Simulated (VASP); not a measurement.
Runs of VASP 6.6.1 on HfO2. The structure is that of space group Fm-3m (No. 225), or close to it. The cells are those of the table. 

```csv
level,potentials or basis,cell,cutoff (eV),gap on the mesh (eV),pressure (GPa)
revPBE+D3(BJ),"VASP PAW PBE potentials, release 64 (Hf_pv, O)","a = 3.571 Å, angles 60.0°, 3 atoms",600,3.91,-0.5
r2SCAN+D4,"VASP PAW PBE potentials, release 64 (Hf_pv, O)","a = 3.547 Å, angles 60.0°, 3 atoms",660,(b),(a)
LDA,"VASP PAW LDA potentials, release 64 (Hf_pv, O)","a = 3.512 Å, angles 60.0°, 3 atoms",600,3.76,2.4
r2SCAN+D4,"VASP PAW PBE potentials, release 64 (Hf_pv, O)","a = 3.595 Å, angles 60.0°, 3 atoms",660,4.28,-9.2
revPBE+D3(BJ),"VASP PAW PBE potentials, release 64 (Hf_pv, O)","a = 3.564 Å, angles 60.0°, 3 atoms",600,3.93,1.0
r2SCAN+D4,"VASP PAW PBE potentials, release 64 (Hf_pv, O)","a = 3.617 Å, angles 60.0°, 3 atoms",660,4.22,-13.5
r2SCAN+D4,"VASP PAW PBE potentials, release 64 (Hf_pv, O)","a = 3.618 Å, angles 60.0°, 3 atoms",660,4.22,-13.7
LDA,"VASP PAW LDA potentials, release 64 (Hf_pv, O)","a = 3.492 Å, angles 60.0°, 3 atoms",600,3.80,7.8
```

Alike in all rows: task single point; no spin polarisation; k mesh 8 × 8 × 8; smearing gaussian 0.05 eV.

**Question.** Estimate the missing entries.

**Answer.** (a) 1.2; (b) 4.39.

Caveats: spin-orbit coupling is left out, which moves the levels of the heavy elements; the PAW data sets were made with another functional, which shifts forces and pressure a little (at least some runs); the cell stands under tension (at least some runs); the cell stands under pressure (at least some runs).

A k mesh can miss the band edges, and the runs leave out spin-orbit coupling on Hf.

Wall times with 3 atoms in the input: LDA single point (2 runs), 6.2 to 9.7 s each; revPBE+D3(BJ) single point (2 runs), 15 to 25 s each; r2SCAN+D4 single point (4 runs), 94 s to 2.8 min each. They ran on one MPI rank of Intel Xeon (Emerald Rapids) or Intel Xeon 8481C. Launch command: `mpirun -np 1 vasp_std > vasp.out`. The times give a sense of scale, and aren't a controlled comparison. The hosts were shared with other jobs, which can slow a run.
